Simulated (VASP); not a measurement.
Runs of VASP 6.6.1 on Ga. The structure is that of space group P4/mmm (No. 123), or close to it. The cells are those of the table. The cell was generated, and may not be a known phase.

```csv
task,cell,k mesh,cutoff (eV),gap on the mesh (eV),pressure (GPa),relaxed volume (Å³/atom)
single point,"a = 3.581, b = 3.581, c = 2.898 Å, 1 atom",6 × 6 × 6,520,none,(a),-
single point,"a = 2.866, b = 2.866, c = 2.551 Å, 1 atom",6 × 6 × 6,520,none,0.1,-
relaxation of cell and atoms,"relaxed from a = 2.866, b = 2.866, c = 2.551 Å, 1 atom",20 × 20 × 22,600,none,0.0,20.12
relaxation of cell and atoms,"relaxed from a = 3.581, b = 3.581, c = 2.898 Å, 1 atom",6 × 6 × 6,600,none,0.0,20.98
```

Alike in all rows: level PBE; potentials or basis VASP PAW PBE potentials, release 64 (Ga_d); no spin polarisation; smearing gaussian 0.1 eV.

**Question.** Fill in the values left out.

**Answer.** (a) -5.4.

Caveats: some runs use coarse meshes; the volume moved by over 15 % at a fixed basis, so the end points are rough (at least some runs).

A k mesh can miss the band edges, and the runs leave out spin-orbit coupling on Ga.

A gap of «none» marks levels without a gap at the run's occupations.

Wall time of the runs: PBE single point (2 runs), 6.8 to 11 s each; PBE cell relaxation (2 runs), 4.5 to 7.5 min each. They ran on one MPI rank of Intel Xeon 8481C. Launch command: `mpirun -np 1 vasp_std > vasp.out`. Each time covers all that its run computed. The hosts were shared, so the times are rough.
